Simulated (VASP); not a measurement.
## TaSb (NiAs type): single point with PBE

TaSb (NiAs type):

```
Ta Sb
1.0
     3.02573    0.00000    0.00000
    -1.51286    2.62036    0.00000
     0.00000    0.00000    7.86336
Ta Sb
2 2
Direct
  0.00000 0.00000 0.00000
  0.00000 0.00000 0.50000
  0.33333 0.66667 0.25000
  0.66667 0.33333 0.75000
```

```json
{
 "Program": "VASP 6.6.1",
 "Task": "single point",
 "Functional": "PBE",
 "Potentials or basis": "VASP PAW PBE potentials, release 64 (Ta_pv, Sb)",
 "Cutoff": "520 eV",
 "k mesh": "10 × 10 × 6",
 "Occupations": "fermi-dirac, width 0.05 eV",
 "Spin": "no spin polarisation",
 "Dipole correction": "no",
 "Further INCAR settings": "ALGO = Normal; EDIFF = 1e-06; NBANDS = 24"
}
```

```
Pressure               : 71.4 GPa
Band gap on the k mesh : zero (bands 16 and 17 overlap by 0.61 eV)
```

Levels at points of the mesh, in eV from the Fermi level:
| k point | band 13 | band 14 | band 15 | band 16 | band 17 | band 18 | band 19 | band 20 |
| --- | --- | --- | --- | --- | --- | --- | --- | --- |
| (0.00, 0.00, 0.00) | -1.20 | -1.20 | -0.20 | -0.20 | 1.09 | 1.09 | 1.82 | 1.82 |
| (0.50, 0.00, 0.00) | -3.64 | -2.69 | -2.34 | 0.04 | 0.92 | 1.31 | 4.39 | 4.42 |
| (0.00, 0.00, 0.50) | -0.73 | -0.73 | -0.73 | -0.73 | 1.34 | 1.34 | 1.34 | 1.34 |
| (0.50, 0.00, 0.50) | -3.14 | -3.14 | -1.44 | -1.44 | 1.44 | 1.44 | 4.83 | 4.83 |

Run time: 63 s on 1 thread of Intel(R) Xeon(R) Platinum 8375C CPU @ 2.90GHz (Ice Lake), on a shared host, peak memory 0.22 GiB.

Caveat: the cell stands under pressure; spin-orbit coupling is left out, which moves the levels of the heavy elements.
